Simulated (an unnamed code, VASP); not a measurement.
Two plane-wave programs on MgZn3O4

```
CELL_PARAMETERS angstrom
3.05114 0.00000 0.00000
0.00000 3.05114 0.00000
0.00000 0.00000 8.61771
ATOMIC_POSITIONS crystal
Mg 0.00000 0.00000 0.00000
Zn 0.50000 0.50000 0.24981
Zn 0.00000 0.00000 0.50000
Zn 0.50000 0.50000 0.75019
O 0.00000 0.00000 0.24764
O 0.50000 0.50000 0.50000
O 0.00000 0.00000 0.75236
O 0.50000 0.50000 0.00000
```

Alike in both runs: functional PBE; k mesh 10 × 10 × 4; occupations gaussian, width 0.02 eV; no spin polarisation.

The unnamed code relaxed the structure, and its values are those at the end. VASP's run is a single point on that final structure, the one shown.

|  | VASP | unnamed code |
| --- | --- | --- |
| version | VASP 6.6.1 | unnamed code |
| potentials or method | VASP PAW PBE potentials, release 64 (Mg, Zn, O), cutoff 520 eV | scalar-relativistic, plane waves, PAW |
| valence electrons in the cell | 62 | 70 |

|  | VASP | unnamed code | unnamed code less VASP |
| --- | --- | --- | --- |
| gap on the k mesh at the Fermi level (eV) | 1.11 | 1.14 | +0.029 |
| least direct gap on the mesh (eV) | 2.26 | 2.29 | +0.024 |
| pressure (GPa) | 0.5 | 0.0 | -0.48 |
| rms of the force components (eV/Å) | 0.014 | 0.003 | -0.0110 |

VASP's potentials hold 62 valence electrons a cell and the unnamed code's 70, so a difference there can come from the potentials and not from the codes.

Run times:

- unnamed code: 14 s of wall time on 1 thread of an Intel Xeon 6975P-C (Granite Rapids), started by `dft run input.yaml --threads 1 --pin off --max-ram 2560MiB --backend cpu --events-out ev --progress --plain --runs-dir out`.

Each time is that of a single run on a host shared with other jobs, which can slow it. The unnamed code's time covers its whole relaxation, of 2 steps. The unnamed code was a development build.
